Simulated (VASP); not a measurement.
Write the native input for VASP 6.6.1 that does the following.

- Task: relaxation of cell and atoms
- Functional: LDA
- Potentials or basis: VASP PAW LDA potentials, release 64 (In_d)
- Cutoff: 600 eV
- k mesh: 9 × 9 × 12
- Occupations: fermi-dirac, width 0.05 eV
- Spin: no spin polarisation
- Target pressure: 190 GPa
- Dipole correction: no
- Further INCAR settings: ALGO = Normal; EDIFF = 1e-06; IBRION = 2; EDIFFG = -0.005; NSW = 60; ISIF = 3

The structure of In lies in POSCAR:

```
In
1.0
    4.1289746924      0.0000000000      0.0000000000
   -2.0644873462      3.5757969752      0.0000000000
    0.0000000000      0.0000000000      2.5599643093
In
3
Direct
    0.0000000000      0.0000000000      0.0000000000
    0.3333333333      0.6666666667      0.5000000000
    0.6666666667      0.3333333333      0.5000000000
```

This isn't the form of In at room conditions, which is tetragonal.

The input as run:

INCAR

```
PREC = Accurate
ENCUT = 600
EDIFF = 1E-6
ISMEAR = -1
SIGMA = 0.05
LREAL = False
LASPH = True
NELM = 60
ALGO = Normal
ISIF = 3
LWAVE = False
LCHARG = False
IBRION = 2
NSW = 60
EDIFFG = -0.005
PSTRESS = 1900.0
```

KPOINTS

```
regular mesh
0
Gamma
  9 9 12
```

Potentials or basis: VASP PAW LDA potentials, release 64 (In_d).

Command:

```console
$ cat potpaw_LDA.64/In_d/POTCAR > POTCAR
$ mpirun -np 1 vasp_std > vasp.out
```

Results of the run:

The relaxed volume is 12.65 Å³/atom. The relaxed cell is a = 4.187 Å, b = 4.187 Å, c = 2.500 Å, α = 90.00°, β = 90.00°, γ = 120.00°, the space group after relaxing (to 0.1 Å) is P6/mmm (No. 191) and the energy change on relaxing (the run minimises the enthalpy) is -84.2 meV/atom. The ionic steps are 15. The pressure after relaxing is 190.0 GPa.

Caveat: the cell is relaxed towards a set pressure, so the run minimises the enthalpy, not the energy; the highest band is partly filled, so the run has too few bands.

Run time: 7.3 min on 1 thread of Intel Xeon 8481C (shared host), peak memory 0.21 GiB.
